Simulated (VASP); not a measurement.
A run of VASP 6.6.1 is set up as follows.

The input POSCAR:

```
Mg15NO16
1.0
   -4.2543812303      4.2543812303      4.2543812303
    4.2543812303     -4.2543812303      4.2543812303
    4.2543812303      4.2543812303     -4.2543812303
Mg N O
15 1 16
Direct
   -0.0145567134     -0.0117005276      0.0025102073
   -0.0151969131      0.2360242044      0.7191613644
    0.0077929296      0.5043632670      0.4952710524
    0.0095646795      0.7636581200      0.2715579752
    0.2506981664     -0.0070896176      0.7419436533
    0.2531032409      0.2589593171      0.4952557020
    0.2675267640      0.7671425898      0.0025466396
    0.4925758090     -0.0108688014      0.4952636473
    0.5124741832      0.2607715724      0.2715802816
    0.5158906175      0.5187466383      0.0025229557
    0.4869729735      0.7382377465      0.7235654855
    0.7499477544      0.0011826896      0.2494586837
    0.7370769528      0.2366985822      0.0025357744
    0.7416742244      0.5019476695      0.7419468879
    0.7379271320      0.7438015338      0.4952373551
    0.2029574861      0.4542022663      0.1555198701
    0.0056372143      0.0049693435      0.5089302185
   -0.0162535206      0.2349773320      0.2454935757
    0.0468243018      0.4796662782      0.0248418872
    0.0069455412      0.7581911658      0.7634393882
    0.2498378533      0.0010383891      0.2492142978
    0.2283537735      0.2980824954      0.0247792200
    0.2516579581      0.5028976263      0.7515947987
    0.2484757453      0.7651546260      0.5119721948
    0.4953800949      0.0120128897      0.0057246213
    0.5069158525      0.2581760282      0.7634450249
    0.5139005741      0.4997094408      0.5119590593
    0.5121925773      0.7634182227      0.2454689461
    0.7503494357      0.0015914089      0.7515889107
    0.7537328989      0.2568642813      0.5089217194
    0.7498323492      0.5010454330      0.2492109053
    0.7607516477      0.7466179840      0.0056986956
```

INCAR.step1

```
PREC = Accurate
ENCUT = 580
ISMEAR = -1
SIGMA = 0.01
LREAL = Auto
LASPH = T
NELM = 120
NELECT = 130.0
NBANDS = 88
GGA = PE
ALGO = Normal
EDIFF = 1E-5
LWAVE = T
LCHARG = F
GGA_COMPAT = F
```

File INCAR.step2:

```
PREC = Accurate
ENCUT = 580
EDIFF = 1E-6
ISMEAR = -1
SIGMA = 0.01
LREAL = Auto
LASPH = T
NELM = 120
ALGO = Normal
ISIF = 2
LWAVE = F
LCHARG = F
METAGGA = R2SCAN
LMIXTAU = T
NELECT = 130.0
NBANDS = 88
ISTART = 1
GGA_COMPAT = F
```

The input KPOINTS:

```
Automatic mesh
0
Gamma
  1 1 1
  0.25 0.25 0.25
```

Potentials or basis: VASP PAW PBE potentials, release 64 (Mg, N, O).

Command:

```sh
$ cat potpaw_PBE.64/Mg/POTCAR potpaw_PBE.64/N/POTCAR potpaw_PBE.64/O/POTCAR > POTCAR
$ cp INCAR.step1 INCAR
$ mpirun -np 1 vasp_std > vasp.out
$ cp INCAR.step2 INCAR
$ mpirun -np 1 vasp_std > vasp.out
```

Q: What does it give for the largest force?

A: 0.140 eV/Å.

Forces in eV/Å, atoms in the order of the input:
```
Mg   0.029  0.012 -0.058
Mg  -0.033 -0.038  0.002
Mg  -0.002 -0.002  0.023
Mg   0.077  0.024  0.000
Mg  -0.135  0.009 -0.001
Mg   0.003  0.000  0.027
Mg   0.011  0.030  0.058
Mg  -0.003 -0.002 -0.022
Mg   0.030  0.077 -0.001
Mg   0.027  0.012  0.060
Mg  -0.040 -0.037 -0.002
Mg   0.001 -0.005  0.005
Mg   0.007  0.026 -0.060
Mg   0.007 -0.140  0.000
Mg   0.003 -0.001 -0.025
N   -0.046 -0.048  0.000
O    0.020 -0.004 -0.001
O   -0.018 -0.018 -0.067
O   -0.040 -0.001  0.000
O    0.013  0.014 -0.001
O    0.004  0.002 -0.001
O   -0.003 -0.036 -0.001
O   -0.002 -0.001 -0.010
O    0.107 -0.016  0.001
O    0.014 -0.003  0.001
O    0.012  0.015 -0.001
O   -0.018  0.107  0.000
O   -0.017 -0.017  0.064
O   -0.001 -0.001  0.010
O   -0.004  0.023 -0.001
O    0.004  0.002  0.000
O   -0.004  0.017  0.000
```

Caveat: the k points lie up to 1.04 Å⁻¹ apart, too coarse for converged energies, forces and pressures; the cell carries a net charge on a neutralising background, which shifts energy and pressure; the PAW data sets were made with another functional, which shifts forces and pressure a little.

The r2SCAN single point behind this (32 atoms in its input) took 8.7 min of wall time on one MPI rank of Intel Xeon (Emerald Rapids). The host was shared with other jobs.
